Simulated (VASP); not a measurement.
# Al3Ru4 (P6/mmm) in VASP: notebook

Al3Ru4 is run at these levels: PBE; tasks: single point.

Program: VASP 6.6.1. These are calculated values, not measurements. Logs are shortened: lines on timing, memory, paths and dates and some standing lists are left out, and cuts for length are marked.

**1. The cell of the first run**

Symmetry: P6/mmm, No. 191, hexagonal system. Conventional cell: a = 4.924 Å, b = 4.924 Å, c = 4.746 Å, α = 90.00°, β = 90.00°, γ = 120.00°. Within 3.3 Å of Al (site symmetry mmm) lie 4 Al at 2.46 Å and 8 Ru at 2.75 to 2.77 Å. Within 3.1 Å of Ru (site symmetry 6mm) lie 8 Ru at 2.28 to 3.06 Å and 6 Al at 2.75 Å. Ru (site symmetry -6m2) has 6 Al at 2.77 Å and 9 Ru at 2.84 to 3.06 Å within 3.6 Å.

The cell was generated, and may not be a known phase.

**2. Single point, PBE**

File INCAR:

```
ALGO     = Normal         # electronic algorithm
EDIFF    = 1E-6           # SCF threshold, eV
ENCUT    = 500            # plane-wave cutoff, eV
GGA      = PE             # functional
GGA_COMPAT= F            
ISIF     = 2              # what is computed and relaxed
ISMEAR   = 0              # smearing method
LASPH    = T              # aspherical terms in the spheres
LCHARG   = F              # write CHGCAR
LREAL    = F              # projectors in reciprocal space
LWAVE    = F              # write WAVECAR
NBANDS   = 42             # bands
NELM     = 120            # most SCF steps
PREC     = Accurate       # precision mode
SIGMA    = 0.2            # smearing width, eV
```

File KPOINTS:

```
k-points
0
Gamma
  4 4 3
```

File POSCAR:

```
Al3Ru4
1.0
    4.9237068794     -0.0000000027      0.0000000000
   -2.4618534374      4.2640552398      0.0000000000
    0.0000000000      0.0000000000      4.7456493184
Al Ru
3 4
Direct
    0.0000000000      0.5000000000      0.0000000000
    0.5000000000      0.0000000000      0.0000000000
    0.5000000000      0.5000000000      0.0000000000
    0.0000000000      0.0000000000      0.2596777603
    0.0000000000      0.0000000000      0.7403222397
    0.3333333333      0.6666666667      0.5000000000
    0.6666666667      0.3333333333      0.5000000000
```

Potentials or basis: VASP PAW PBE potentials, release 64 (Al, Ru_pv).

Started as:

```
$ cat potpaw_PBE.64/Al/POTCAR potpaw_PBE.64/Ru_pv/POTCAR > POTCAR
$ mpirun -np 1 vasp_std > vasp.out
```

OUTCAR:

```text
EDIFF = 1E-6
   ENCUT = 500
   GGA = PE
   ISIF = 2
   ISMEAR = 0
   LASPH = T
   LREAL = F
   NELM = 120
   PREC = Accurate

 ion  position               nearest neighbor table
   1  0.000  0.500  0.000-   3 2.46   3 2.46   2 2.46   2 2.46   4 2.75   5 2.75   4 2.75   5 2.75
                             6 2.77   7 2.77   6 2.77   7 2.77
   2  0.500  0.000  0.000-   1 2.46   1 2.46   3 2.46   3 2.46   4 2.75   4 2.75   5 2.75   5 2.75
                             6 2.77   7 2.77   6 2.77   7 2.77
   3  0.500  0.500  0.000-   1 2.46   1 2.46   2 2.46   2 2.46   4 2.75   5 2.75   4 2.75   5 2.75
                             6 2.77   7 2.77   6 2.77   7 2.77
   4  0.000  0.000  0.260-   5 2.28   5 2.46   2 2.75   2 2.75   3 2.75   3 2.75   1 2.75   1 2.75
                             6 3.06   7 3.06   6 3.06   7 3.06   7 3.06   6 3.06
   5  0.000  0.000  0.740-   4 2.28   4 2.46   2 2.75   2 2.75   3 2.75   3 2.75   1 2.75   1 2.75
                             7 3.06   6 3.06   6 3.06   7 3.06   7 3.06   6 3.06
   6  0.333  0.667  0.500-   1 2.77   1 2.77   2 2.77   2 2.77   3 2.77   3 2.77   7 2.84   7 2.84
                             7 2.84   5 3.06   4 3.06   5 3.06   4 3.06   5 3.06   4 3.06
   7  0.667  0.333  0.500-   1 2.77   1 2.77   2 2.77   2 2.77   3 2.77   3 2.77   6 2.84   6 2.84
                             6 2.84   5 3.06   4 3.06   4 3.06   5 3.06   4 3.06   5 3.06

  LATTYP: Found a hexagonal cell.
 ALAT       =     4.9237068794
 C/A-ratio  =     0.9638366854

  Lattice vectors:

 A1 = (   4.9237068794,  -0.0000000027,   0.0000000000)
 A2 = (  -2.4618534374,   4.2640552398,   0.0000000000)
 A3 = (   0.0000000000,   0.0000000000,   4.7456493184)

Analysis of symmetry for initial positions (statically):
=====================================================================
 Subroutine PRICEL returns:
 Original cell was already a primitive cell.

 Routine SETGRP: Setting up the symmetry group for a
 hexagonal supercell.

 Subroutine GETGRP returns: Found 24 space group operations
 (whereof 24 operations were pure point group operations)
 out of a pool of 24 trial point group operations.

The static configuration has the point symmetry D_6h.

Analysis of symmetry for dynamics (positions and initial velocities):
=====================================================================
 Subroutine PRICEL returns:
 Original cell was already a primitive cell.

 Routine SETGRP: Setting up the symmetry group for a
 hexagonal supercell.

 Subroutine GETGRP returns: Found 24 space group operations
 (whereof 24 operations were pure point group operations)
 out of a pool of 24 trial point group operations.

The dynamic configuration has the point symmetry D_6h.

 Subroutine INISYM returns: Found 24 space group operations
 (whereof 24 operations are pure point group operations),
 and found     1 'primitive' translations

----------------------------------------------------------------------------------------

                                     Primitive cell

  volume of cell :      99.6347

  direct lattice vectors                    reciprocal lattice vectors
     4.923706879 -0.000000003  0.000000000     0.203099012  0.117259269  0.000000000
    -2.461853437  4.264055240  0.000000000     0.000000000  0.234518538  0.000000000
     0.000000000  0.000000000  4.745649318     0.000000000  0.000000000  0.210719321

  length of vectors
     4.923706879  4.923706880  4.745649318     0.234518538  0.234518538  0.210719321

  position of ions in fractional coordinates (direct lattice)
     0.000000000  0.500000000  0.000000000
     0.500000000  0.000000000  0.000000000
     0.500000000  0.500000000  0.000000000
     0.000000000  0.000000000  0.259677760
     0.000000000  0.000000000  0.740322240
     0.333333333  0.666666667  0.500000000
     0.666666667  0.333333333  0.500000000

  ion indices of the primitive-cell ions
   primitive index   ion index
                 1           1
                 2           2
                 3           3
                 4           4
                 5           5
                 6           6
                 7           7

----------------------------------------------------------------------------------------

 KPOINTS: k-points

Automatic generation of k-mesh.
 Grid dimensions read from file:
 generate k-points for:    4    4    3

 Generating k-lattice:

  Cartesian coordinates                     Fractional coordinates (reciprocal lattice)
     0.050774753  0.029314817  0.000000000     0.250000000  0.000000000  0.000000000
     0.000000000  0.058629634  0.000000000     0.000000000  0.250000000  0.000000000
     0.000000000  0.000000000  0.070239774     0.000000000  0.000000000  0.333333333

  Length of vectors
     0.058629634  0.058629634  0.070239774

  Shift w.r.t. Gamma in fractional coordinates (k-lattice)
     0.000000000  0.000000000  0.000000000

 Subroutine IBZKPT returns following result:
 ===========================================

 Found      8 irreducible k-points:

 Following reciprocal coordinates:
            Coordinates               Weight
  0.000000  0.000000  0.000000      1.000000
  0.250000 -0.000000  0.000000      6.000000
  0.500000 -0.000000  0.000000      3.000000
  0.250000  0.250000  0.000000      6.000000
  0.000000  0.000000  0.333333      2.000000
  0.250000 -0.000000  0.333333     12.000000
  0.500000 -0.000000  0.333333      6.000000
  0.250000  0.250000  0.333333     12.000000
   k-points           NKPTS =      8   k-points in BZ     NKDIM =      8   number of bands    NBANDS=     42
   number of dos      NEDOS =    301   number of ions     NIONS =      7
   total plane-waves  NPLWV =  46656
   dimension x,y,z NGX =    36 NGY =   36 NGZ =   36
   dimension x,y,z NGXF=    72 NGYF=   72 NGZF=   72
   ions per type =               3   4
   NGX,Y,Z   is equivalent  to a cutoff of  12.16, 12.16, 12.61 a.u.
   NGXF,Y,Z  is equivalent  to a cutoff of  24.31, 24.31, 25.22 a.u.
 SYSTEM =  unknown system
   PREC   = accura    normal or accurate (medium, high low for compatibility)
   ISTART =      0    job   : 0-new  1-cont  2-samecut
   ICHARG =      2    charge: 1-file 2-atom 10-const
   ISPIN  =      1    spin polarized calculation?
   LNONCOLLINEAR =      F non collinear calculations
   LSORBIT =      F    spin-orbit coupling
   LASPH  =      T    aspherical Exc in radial PAW
   ENCUT  =  500.0 eV  36.75 Ry    6.06 a.u.   8.98  8.98  8.65*2*pi/ulx,y,z
   NELM   =    120;   NELMIN=  2; NELMDL= -5     # of ELM steps
   EDIFF  = 0.1E-05   stopping-criterion for ELM
   LREAL  =      F    real-space projection
   EDIFFG = 0.1E-04   stopping-criterion for IOM
   NSW    =      0    number of steps for IOM
   IBRION =     -1    ionic relax: 0-MD 1-quasi-New 2-CG
   NFREE  =      0    steps in history (QN), initial steepest desc. (CG)
   ISIF   =      2    stress and relaxation
   ISYM   =      2    0-nonsym 1-usesym 2-fastsym
   POTIM  = 0.5000    time-step for ionic-motion
   TEBEG  =    0.0;   TEEND  =   0.0 temperature during run
   PSTRESS=    0.0 pullay stress
   NELECT =      65.0000    total number of electrons
   NUPDOWN=      -1.0000    fix difference up-down
   EMIN   =  10.00;   EMAX   =-10.00  energy-range for DOS
   EFERMI =   0.00;   METHOD = LEGACY
   ISMEAR =     0;   SIGMA  =   0.20  broadening in eV -4-tet -1-fermi 0-gaus
   EFERMI_NEDOS =   21; number of points for ismear=-14 and -15
   IALGO  =     38    algorithm
   IMIX   =      4    mixing-type and parameters
     AMIX     =   0.40;   BMIX     =  1.00
     AMIX_MAG =   1.60;   BMIX_MAG =  1.00
  volume/ion in A,a.u.               =      14.23        96.05
  Fermi-wavevector in a.u.,A,eV,Ry     =   1.419850  2.683127 27.428983  2.015973
  Thomas-Fermi vector in A             =   2.540827
   LORBIT       =      0    0 simple, 1 ext, 2 COOP (PROOUT), +10 PAW based schemes
   GGA     = PE    functional components
   LHFCALC =     F    Hartree Fock is set to
   AEXX    =    0.0000 exact exchange contribution
   IVDW    =     0    specifies the selected vdW correction
   LEPSILON=     F    determine dielectric tensor
   LRPA    =     F    only Hartree local field effects (RPA)
 non-spin polarized calculation
 Gauss-broadening in eV      SIGMA  =   0.20
  energy-cutoff  :      500.00
  volume of cell :       99.63
 maximum number of plane-waves:      2542
 NGX is ok and might be reduce to    36

 number of electron      64.9999988 magnetization

 Free energy of the ion-electron system (eV)
  ---------------------------------------------------
  ext. energy  EPLUGINS =         0.00000000
  ---------------------------------------------------
  free energy    TOTEN  =       -47.92520633 eV

  energy without entropy =      -47.69533319  energy(sigma->0) =      -47.81026976

 E-fermi :  10.7241     XC(G=0): -12.4838

 val. band max:       10.7206307619   @ k =   0.2500  -0.0000   0.3333
 cond. band min:      10.7465512080   @ k =   0.0000   0.0000   0.0000
 fundamental gap:      0.0259204461
 Fermi energy:        10.7240550982

 k-point     1 :       0.0000    0.0000    0.0000
  band No.  band energies     occupation
      1     -33.2826      2.00000
      2     -32.1203      2.00000
      3     -32.1203      2.00000
      4     -31.8909      2.00000
      5     -31.8909      2.00000
      6     -31.8712      2.00000
[... 34 lines left out ...]
     41      13.8712      0.00000
     42      14.9409      0.00000

 k-point     2 :       0.2500   -0.0000    0.0000
  band No.  band energies     occupation
      1     -33.2833      2.00000
      2     -32.1311      2.00000
      3     -32.1202      2.00000
      4     -31.9036      2.00000
      5     -31.8910      2.00000
      6     -31.8606      2.00000
[... 34 lines left out ...]
     41      14.5041      0.00000
     42      15.5404      0.00000

 k-point     3 :       0.5000   -0.0000    0.0000
  band No.  band energies     occupation
      1     -33.2841      2.00000
      2     -32.1411      2.00000
      3     -32.1110      2.00000
      4     -31.9131      2.00000
      5     -31.8910      2.00000
      6     -31.8508      2.00000
[... 34 lines left out ...]
     41      15.6418      0.00000
     42      16.0000      0.00000

 k-point     4 :       0.2500    0.2500    0.0000
  band No.  band energies     occupation
      1     -33.2841      2.00000
      2     -32.1281      2.00000
      3     -32.1193      2.00000
      4     -31.9082      2.00000
      5     -31.8965      2.00000
      6     -31.8802      2.00000
[... 34 lines left out ...]
     41      15.6031      0.00000
     42      15.9320      0.00000

 k-point     5 :       0.0000    0.0000    0.3333
  band No.  band energies     occupation
      1     -32.9277      2.00000
      2     -32.0753      2.00000
      3     -32.0753      2.00000
      4     -31.9452      2.00000
      5     -31.9393      2.00000
      6     -31.9393      2.00000
[... 34 lines left out ...]
     41      15.7752      0.00000
     42      16.0654      0.00000

 k-point     6 :       0.2500   -0.0000    0.3333
  band No.  band energies     occupation
      1     -32.9287      2.00000
      2     -32.0882      2.00000
      3     -32.0762      2.00000
      4     -31.9492      2.00000
      5     -31.9452      2.00000
      6     -31.9416      2.00000
[... 34 lines left out ...]
     41      14.9206      0.00000
     42      15.7753      0.00000

 k-point     7 :       0.5000   -0.0000    0.3333
  band No.  band energies     occupation
      1     -32.9297      2.00000
      2     -32.0999      2.00000
      3     -32.0662      2.00000
      4     -31.9548      2.00000
      5     -31.9461      2.00000
      6     -31.9431      2.00000
[... 34 lines left out ...]
     41      16.1814      0.00000
     42      16.4449      0.00000

 k-point     8 :       0.2500    0.2500    0.3333
  band No.  band energies     occupation
      1     -32.9298      2.00000
      2     -32.0843      2.00000
      3     -32.0756      2.00000
      4     -31.9531      2.00000
      5     -31.9469      2.00000
      6     -31.9447      2.00000
[... 34 lines left out ...]
     41      16.6495      0.00000
     42      16.8275      0.00000

------------------------ aborting loop because EDIFF is reached ----------------------------------------

  FORCE on cell =-STRESS in cart. coord.  units (eV):
  Direction    XX          YY          ZZ          XY          YZ          ZX
  --------------------------------------------------------------------------------------
  -------------------------------------------------------------------------------------
  Total       -0.1583369     -0.1583369      0.0108234      0.0000000      0.0000000      0.0000000
  in kB       -2.5461380     -2.5461380      0.1740460      0.0000000      0.0000000      0.0000000
  external PRESSURE =      -1.6394100 kB  Pullay stress =       0.0000000 kB

 VOLUME and BASIS-vectors are now :
 -----------------------------------------------------------------------------
  energy-cutoff  :      500.00
  volume of cell :       99.63
      direct lattice vectors                 reciprocal lattice vectors
     4.923706879 -0.000000003  0.000000000     0.203099012  0.117259269  0.000000000
    -2.461853437  4.264055240  0.000000000     0.000000000  0.234518538  0.000000000
     0.000000000  0.000000000  4.745649318     0.000000000  0.000000000  0.210719321

 POSITION                                       TOTAL-FORCE (eV/Angst)
 -----------------------------------------------------------------------------------
     -1.23093      2.13203      0.00000         0.000000      0.000000     -0.000000
      2.46185     -0.00000      0.00000         0.000000      0.000000     -0.000000
      1.23093      2.13203      0.00000         0.000000      0.000000     -0.000000
      0.00000      0.00000      1.23234         0.000000     -0.000000     -0.127744
      0.00000      0.00000      3.51331         0.000000     -0.000000      0.127744
      0.00000      2.84270      2.37282         0.000000      0.000000     -0.000000
      2.46185      1.42135      2.37282        -0.000000     -0.000000      0.000000
 -----------------------------------------------------------------------------------
    total drift:                                0.000000     -0.000000     -0.000000

  FREE ENERGIE OF THE ION-ELECTRON SYSTEM (eV)
  ---------------------------------------------------
  free  energy   TOTEN  =       -47.9252063332 eV

  energy  without entropy=      -47.6953331851  energy(sigma->0) =      -47.81026976
```

It took 32 s on 1 thread of Intel Xeon (Emerald Rapids), shared host; peak memory 0.21 GiB.

Results:

```yaml
Free_energy: -47.9252 eV
Pressure: -0.2 GPa
Largest_force: 0.128 eV/Å
Band_gap_on_the_k_mesh: zero (an odd number of electrons rules out a gap without spin polarisation)
```

Forces in eV/Å, atoms in the order of the input:
```
Al   0.000  0.000  0.000
Al   0.000  0.000  0.000
Al   0.000  0.000  0.000
Ru   0.000  0.000 -0.128
Ru   0.000  0.000  0.128
Ru   0.000  0.000  0.000
Ru   0.000  0.000  0.000
```

Stress tensor (GPa, compression positive):
```
-0.25  0.00  0.00
 0.00 -0.25  0.00
 0.00  0.00  0.02
```

Caveat: the k points lie up to 0.44 Å⁻¹ apart, too coarse for converged energies and pressures of a metal.

**3. Single point, PBE**

This run uses another cell than the first one, of 14.71 Å³/atom.

File INCAR:

```
SYSTEM = Al3Ru4
PREC     = Accurate       ! precision mode
ENCUT    = 500            ! plane-wave cutoff, eV
EDIFF    = 1E-6           ! SCF threshold, eV
ISMEAR   = 0              ! smearing method
SIGMA    = 0.2            ! smearing width, eV
LREAL    = .FALSE.        ! projectors in reciprocal space
LASPH    = .TRUE.         ! aspherical terms in the spheres
NELM     = 120            ! most SCF steps
ALGO     = Normal         ! electronic algorithm
ISIF     = 2              ! what is computed and relaxed
LWAVE    = .FALSE.        ! write WAVECAR
LCHARG   = .FALSE.        ! write CHGCAR
GGA      = PE             ! functional
NBANDS   = 42             ! bands
GGA_COMPAT= .FALSE.
```

File KPOINTS:

```
regular mesh
0
G
  4 4 3
  0 0 0
```

File POSCAR:

```
Al3Ru4
1.0
    5.1117545697      0.0000000000      0.0000000000
   -2.5558772849      4.4269093153      0.0000000000
    0.0000000000      0.0000000000      4.5498416570
Al Ru
3 4
Direct
    0.5000000000      0.0000000000      0.0000000000
    0.0000000000      0.5000000000      0.0000000000
    0.5000000000      0.5000000000      0.0000000000
    0.3333333333      0.6666666667      0.5000000000
    0.6666666667      0.3333333333      0.5000000000
    0.0000000000      0.0000000000      0.0000000000
    0.0000000000      0.0000000000      0.5000000000
```

Potentials or basis: VASP PAW PBE potentials, release 64 (Al, Ru_pv).

Started as:

```
$ cat potpaw_PBE.64/Al/POTCAR potpaw_PBE.64/Ru_pv/POTCAR > POTCAR
$ mpirun -np 1 vasp_std > vasp.out
```

Run time: 70 s. Hardware: 1 thread of Intel Xeon (Emerald Rapids), shared host; peak memory 0.23 GiB.

The run converged. Its results:

```
Free energy            : -47.1538 eV
Pressure               : 0.2 GPa
Band gap on the k mesh : zero (an odd number of electrons rules out a gap without spin polarisation)
```

Stress tensor (GPa, compression positive):
```
0.11 0.00 0.00
0.00 0.11 0.00
0.00 0.00 0.32
```

Levels at points of the mesh, in eV from the Fermi level:
| k point | band 29 | band 30 | band 31 | band 32 | band 33 | band 34 | band 35 | band 36 |
| --- | --- | --- | --- | --- | --- | --- | --- | --- |
| (0.00, 0.00, 0.00) | -1.14 | -0.37 | -0.37 | -0.29 | 0.48 | 0.48 | 1.61 | 1.61 |
| (0.50, 0.00, 0.00) | -0.92 | -0.47 | 0.25 | 0.35 | 1.24 | 1.51 | 1.60 | 2.01 |

Caveat: the k points lie up to 0.46 Å⁻¹ apart, too coarse for converged energies and pressures of a metal.

The gap in the log of VASP goes by the Fermi energy; the results here count the filled bands.